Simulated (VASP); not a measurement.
# ZrMo59S119 (a cell with a defect) in VASP: further runs

ZrMo59S119 (a cell with a defect) is run at these levels: PBE; tasks: single point.

Everything below comes from runs of VASP 6.6.1. Logs are shortened: lines on timing, memory, paths and dates and some standing lists are left out, and cuts for length are marked.

## (1) The cell of the first run

The cell holds a defect, 179 atoms: a = 15.612 Å, b = 16.224 Å, c = 12.083 Å, α = 90.00°, β = 90.00°, γ = 90.00°.

## (2) Single point, PBE

The input, INCAR:

```
SYSTEM = ZrMo59S119
  PREC = Accurate
  ENCUT = 400
  EDIFF = 1E-6
  ISMEAR = -1
  SIGMA = 0.01
  LREAL = Auto
  LASPH = .TRUE.
  NELM = 120
  ALGO = Normal
  ISIF = 2
  LWAVE = .FALSE.
  LCHARG = .FALSE.
  GGA = PE
  NBANDS = 871
  NELECT = 1550.0
  GGA_COMPAT = .FALSE.
  LUSENCCL = .FALSE.
```

The input, KPOINTS:

```
regular mesh
0
G
  1 1 1
  0 0 0
```

The input, POSCAR:

```
ZrMo59S119
1.0
   15.6116446600      0.0000001400      0.0000000000
   -0.0000001500     16.2240970400      0.0000000000
    0.0000000000      0.0000000000     12.0827026900
Mo S Zr
59 119 1
Direct
   -0.0000148417      0.2220418934      0.2477224423
    0.1001278506      0.0555747496      0.2481419521
    0.0000787523      0.1110852952      0.7493234545
    0.1001529221      0.2777866219      0.7495201839
    0.0009162407      0.5557083221      0.2481771188
    0.0999787704      0.3890819970      0.2475030990
[... 171 lines left out ...]
    0.9001146266      0.9439812370      0.1186921605
    0.6005035291      0.5547968896      0.2521278146
```

Potentials or basis: VASP PAW PBE potentials, release 64 (Mo_sv, S, Zr_sv).

The run is started by

```
$ cat potpaw_PBE.64/Mo_sv/POTCAR potpaw_PBE.64/S/POTCAR potpaw_PBE.64/Zr_sv/POTCAR > POTCAR
$ mpirun -np 1 vasp_gam > vasp.out
```

OUTCAR:

```text
SYSTEM = ZrMo59S119
   PREC = Accurate
   ENCUT = 400
   EDIFF = 1E-6
   ISMEAR = -1
   LREAL = Auto
   LASPH = .TRUE.
   NELM = 120
   ISIF = 2
   GGA = PE
   NELECT = 1550.0

 ion  position               nearest neighbor table
   1  1.000  0.222  0.248- 162 2.39  62 2.39 158 2.39  66 2.39  63 2.39  67 2.39  48 3.12  53 3.12
                             2 3.12  13 3.12  49 3.12   6 3.13
   2  0.100  0.056  0.248-  66 2.39  62 2.39  79 2.39  86 2.39  83 2.39  90 2.39  14 3.12  21 3.12
                             9 3.12   1 3.12  49 3.12  13 3.13
   3  0.000  0.111  0.749-  64 2.39 160 2.39  65 2.39 156 2.39  61 2.39  60 2.39  59 3.12  50 3.12
                            12 3.12  51 3.12  15 3.12   4 3.12
   4  0.100  0.278  0.750-  88 2.39  64 2.39  73 2.39  84 2.39  69 2.39  60 2.39  19 3.12  16 3.12
                             7 3.12   3 3.12  15 3.12  51 3.12
   5  0.001  0.556  0.248-  71 2.38 166 2.38 170 2.39  75 2.39  74 2.39  70 2.39  52 3.10  17 3.10
                             6 3.11  10 3.12  57 3.13  53 3.14
   6  0.100  0.389  0.248-  94 2.39  98 2.39  74 2.39  70 2.39  67 2.39  63 2.39   5 3.11  13 3.12
                            53 3.12  18 3.12  17 3.12   1 3.13
   7  0.000  0.444  0.750-  72 2.39 168 2.39  68 2.39  73 2.39  69 2.39 164 2.39   8 3.12  55 3.12
                             4 3.12  54 3.12  51 3.12  19 3.12
   8  0.100  0.611  0.750-  92 2.39  77 2.39  72 2.39  81 2.39  68 2.39  96 2.39  23 3.12   7 3.12
                            11 3.12  19 3.12  55 3.12  20 3.12
   9  0.000  0.889  0.249-  82 2.39  83 2.39  79 2.39 174 2.39  78 2.39 178 2.39  57 3.12  49 3.12
                            21 3.12   2 3.12  56 3.12  10 3.12
  10  0.100  0.722  0.249-  78 2.39 102 2.39  71 2.39 106 2.39  75 2.39  82 2.39  17 3.11   5 3.12
                            57 3.12   9 3.12  21 3.12  22 3.13
  11  0.000  0.778  0.750-  80 2.39  77 2.39  76 2.39 172 2.39 176 2.39  81 2.39  55 3.12  58 3.12
                             8 3.12  23 3.12  59 3.12  12 3.12
  12  0.100  0.944  0.750-  65 2.39  80 2.39  61 2.39 100 2.39  76 2.39 104 2.39  15 3.12  24 3.12
                             3 3.12  23 3.12  59 3.12  11 3.12
  13  0.200  0.223  0.248-  87 2.39  67 2.39  63 2.39  86 2.39  90 2.39  91 2.39  25 3.12   6 3.12
                            14 3.12   1 3.12  18 3.12   2 3.13
  14  0.300  0.056  0.248- 103 2.39 114 2.39  90 2.39  86 2.39 110 2.39 107 2.39  25 3.11  33 3.12
                             2 3.12  21 3.12  26 3.12  13 3.12
  15  0.200  0.111  0.750-  65 2.39  89 2.39  85 2.39  61 2.39  88 2.39  84 2.39  27 3.12  12 3.12
                            16 3.12  24 3.12   3 3.12   4 3.12
  16  0.300  0.278  0.750- 112 2.39  88 2.39 108 2.39  93 2.39  84 2.39  97 2.39  19 3.12  28 3.12
                             4 3.12  27 3.12  31 3.12  15 3.12
  17  0.199  0.556  0.248-  75 2.38  71 2.39  98 2.39  95 2.39  94 2.40  99 2.40  29 3.07   5 3.10
                            10 3.11  22 3.12   6 3.12  18 3.13
  18  0.300  0.389  0.249-  94 2.39  98 2.39  91 2.39  87 2.39 118 2.39 121 2.42  30 3.10  29 3.11
                             6 3.12  13 3.12  17 3.13  25 3.13
  19  0.200  0.444  0.750-  92 2.39  73 2.39  93 2.39  97 2.39  96 2.39  69 2.39  16 3.12   4 3.12
                            31 3.12  20 3.12   8 3.12   7 3.12
  20  0.300  0.611  0.750- 101 2.39  92 2.39 105 2.39  96 2.39 119 2.39 116 2.39  35 3.12  32 3.12
                            31 3.12  19 3.12  23 3.12   8 3.12
  21  0.200  0.889  0.249- 103 2.39  79 2.39  83 2.39 107 2.39 106 2.39 102 2.39  33 3.11   2 3.12
                             9 3.12  14 3.12  10 3.12  22 3.14
[... 193 lines left out ...]
 177  0.799  0.778  0.120-  56 2.38  45 2.39  57 2.39
 178  0.900  0.944  0.119-  49 2.39  56 2.39   9 2.39
 179  0.601  0.555  0.252- 141 2.46 122 2.46 142 2.46 145 2.48 146 2.48  30 3.15  41 3.15  52 3.16
                            45 3.16  29 3.20  34 3.21

  LATTYP: Found a simple orthorhombic cell.
 ALAT       =    12.0827026900
 B/A-ratio  =     1.2920656132
 C/A-ratio  =     1.3427539729

  Lattice vectors:

 A1 = (   0.0000000000,   0.0000000000,  12.0827026900)
 A2 = (  15.6116446600,   0.0000001400,   0.0000000000)
 A3 = (  -0.0000001500,  16.2240970400,   0.0000000000)

Analysis of symmetry for initial positions (statically):
=====================================================================
 Subroutine PRICEL returns:
 Original cell was already a primitive cell.

 Routine SETGRP: Setting up the symmetry group for a
 simple orthorhombic supercell.

 Subroutine GETGRP returns: Found  1 space group operations
 (whereof  1 operations were pure point group operations)
 out of a pool of  8 trial point group operations.

The static configuration has the point symmetry C_1 .

Analysis of symmetry for dynamics (positions and initial velocities):
=====================================================================
 Subroutine PRICEL returns:
 Original cell was already a primitive cell.

 Routine SETGRP: Setting up the symmetry group for a
 simple orthorhombic supercell.

 Subroutine GETGRP returns: Found  1 space group operations
 (whereof  1 operations were pure point group operations)
 out of a pool of  8 trial point group operations.

The dynamic configuration has the point symmetry C_1 .

 Subroutine INISYM returns: Found  1 space group operations
 (whereof  1 operations are pure point group operations),
 and found     1 'primitive' translations

----------------------------------------------------------------------------------------

                                     Primitive cell

  volume of cell :    3060.3654

  direct lattice vectors                    reciprocal lattice vectors
    15.611644660  0.000000140  0.000000000     0.064054750  0.000000001 -0.000000000
    -0.000000150 16.224097040  0.000000000    -0.000000001  0.061636712  0.000000000
     0.000000000  0.000000000 12.082702690     0.000000000 -0.000000000  0.082762940

  length of vectors
    15.611644660 16.224097040 12.082702690     0.064054750  0.061636712  0.082762940

  position of ions in fractional coordinates (direct lattice)
     0.999985158  0.222041893  0.247722442
     0.100127851  0.055574750  0.248141952
     0.000078752  0.111085295  0.749323455
     0.100152922  0.277786622  0.749520184
     0.000916241  0.555708322  0.248177119
     0.099978770  0.389081997  0.247503099
[... 103 lines left out ...]
     0.399641821  0.110787687  0.378462200
     0.499471350  0.275245797  0.379938006
   k-points           NKPTS =      1   k-points in BZ     NKDIM =      1   number of bands    NBANDS=    871
   number of dos      NEDOS =    301   number of ions     NIONS =    179
   total plane-waves  NPLWV = 933120
   dimension x,y,z NGX =   108 NGY =  108 NGZ =   80
   dimension x,y,z NGXF=   216 NGYF=  216 NGZF=  160
   ions per type =              59 119   1
   NGX,Y,Z   is equivalent  to a cutoff of  11.50, 11.07, 11.01 a.u.
   NGXF,Y,Z  is equivalent  to a cutoff of  23.00, 22.13, 22.01 a.u.
 SYSTEM =  ZrMo59S119
   PREC   = accura    normal or accurate (medium, high low for compatibility)
   ISTART =      0    job   : 0-new  1-cont  2-samecut
   ICHARG =      2    charge: 1-file 2-atom 10-const
   ISPIN  =      1    spin polarized calculation?
   LNONCOLLINEAR =      F non collinear calculations
   LSORBIT =      F    spin-orbit coupling
   LASPH  =      T    aspherical Exc in radial PAW
   ENCUT  =  400.0 eV  29.40 Ry    5.42 a.u.  25.46 26.46 19.70*2*pi/ulx,y,z
   NELM   =    120;   NELMIN=  2; NELMDL= -5     # of ELM steps
   EDIFF  = 0.1E-05   stopping-criterion for ELM
   LREAL  =      T    real-space projection
   EDIFFG = 0.1E-04   stopping-criterion for IOM
   NSW    =      0    number of steps for IOM
[... 5 lines left out ...]
   TEBEG  =    0.0;   TEEND  =   0.0 temperature during run
   PSTRESS=    0.0 pullay stress
   NELECT =    1550.0000    total number of electrons
   NUPDOWN=      -1.0000    fix difference up-down
   EMIN   =  10.00;   EMAX   =-10.00  energy-range for DOS
   EFERMI =   0.00;   METHOD = LEGACY
   ISMEAR =    -1;   SIGMA  =   0.01  broadening in eV -4-tet -1-fermi 0-gaus
   EFERMI_NEDOS =   21; number of points for ismear=-14 and -15
   IALGO  =     38    algorithm
   IMIX   =      4    mixing-type and parameters
     AMIX     =   0.40;   BMIX     =  1.00
     AMIX_MAG =   1.60;   BMIX_MAG =  1.00
  volume/ion in A,a.u.               =      17.10       115.38
  Fermi-wavevector in a.u.,A,eV,Ry     =   1.304951  2.466000 23.169332  1.702898
  Thomas-Fermi vector in A             =   2.435853
   LORBIT       =      0    0 simple, 1 ext, 2 COOP (PROOUT), +10 PAW based schemes
   GGA     = PE    functional components
   LHFCALC =     F    Hartree Fock is set to
   AEXX    =    0.0000 exact exchange contribution
   IVDW    =     0    specifies the selected vdW correction
   LEPSILON=     F    determine dielectric tensor
   LRPA    =     F    only Hartree local field effects (RPA)
 non-spin polarized calculation
  energy-cutoff  :      400.00
  volume of cell :     3060.37
 maximum number of plane-waves:     27791
 NGX is ok and might be reduce to   108
   NGX = 51   NGY = 53   NGZ = 39

 number of electron    1550.0000312 magnetization

 Free energy of the ion-electron system (eV)
  ---------------------------------------------------
  ext. energy  EPLUGINS =         0.00000000
  ---------------------------------------------------
  free energy    TOTEN  =     -1310.44077132 eV

  energy without entropy =    -1310.43948027  energy(sigma->0) =    -1310.44012579

 E-fermi :   7.5602     XC(G=0): -11.0679

 val. band max:        7.5066452636   @ k =   0.0000   0.0000   0.0000
 cond. band min:       7.6130502436   @ k =   0.0000   0.0000   0.0000
 fundamental gap:      0.1064049800
 Fermi energy:         7.5601881458

 k-point     1 :       0.0000    0.0000    0.0000
  band No.  band energies     occupation
      1     -53.4325      2.00000
      2     -53.4232      2.00000
      3     -53.4114      2.00000
      4     -53.4110      2.00000
      5     -53.4092      2.00000
      6     -53.4090      2.00000
[... 779 lines left out ...]
    786       9.1677      0.00000
    787       9.2007      0.00000
 [bands above 787 left out]

------------------------ aborting loop because EDIFF is reached ----------------------------------------

  FORCE on cell =-STRESS in cart. coord.  units (eV):
  Direction    XX          YY          ZZ          XY          YZ          ZX
  --------------------------------------------------------------------------------------
  -------------------------------------------------------------------------------------
  Total      109.8930920    110.0059200     55.5351357     -0.2515813     -0.2180689      0.2204311
  in kB       57.5317644     57.5908326     29.0740236     -0.1317091     -0.1141645      0.1154011
  external PRESSURE =      48.0655402 kB  Pullay stress =       0.0000000 kB

 VOLUME and BASIS-vectors are now :
 -----------------------------------------------------------------------------
  energy-cutoff  :      400.00
  volume of cell :     3060.37
      direct lattice vectors                 reciprocal lattice vectors
    15.611644660  0.000000140  0.000000000     0.064054750  0.000000001 -0.000000000
    -0.000000150 16.224097040  0.000000000    -0.000000001  0.061636712  0.000000000
     0.000000000  0.000000000 12.082702690     0.000000000 -0.000000000  0.082762940

 POSITION                                       TOTAL-FORCE (eV/Angst)
 -----------------------------------------------------------------------------------
     15.61141      3.60243      2.99316        -0.001927     -0.001384      0.002696
      1.56316      0.90165      2.99823         0.000492     -0.000683      0.001379
      0.00123      1.80226      9.05385        -0.000442      0.000765      0.001235
      1.56355      4.50684      9.05623         0.000645      0.000210      0.001289
      0.01430      9.01587      2.99865        -0.000175     -0.002636      0.001561
      1.56083      6.31250      2.99051         0.002213      0.003950     -0.000707
[... 171 lines left out ...]
     14.05227     15.31524      1.43412         0.000597      0.000443      0.012116
      9.37485      9.00108      3.04639         0.008069     -0.023818     -0.035842
 -----------------------------------------------------------------------------------
    total drift:                               -0.003139      0.001889      0.003246

  FREE ENERGIE OF THE ION-ELECTRON SYSTEM (eV)
  ---------------------------------------------------
  free  energy   TOTEN  =     -1310.4407713212 eV

  energy  without entropy=    -1310.4394802653  energy(sigma->0) =    -1310.44012579
```

It took 5.4 min on 1 × NVIDIA H100 80GB with 1 thread of AMD EPYC 7R13 (Zen 3), shared host; peak memory 2.5 GiB.

What came out:

* Free energy: -1310.4408 eV
* Largest force: 0.044 eV/Å

Caveat: the k points lie up to 0.52 Å⁻¹ apart; the cell carries a net charge on a neutralising background, which shifts energy and pressure; the cell is charged against a uniform background, so pressure and absolute levels hang on convention.

(Continued in part 2 of 2.)
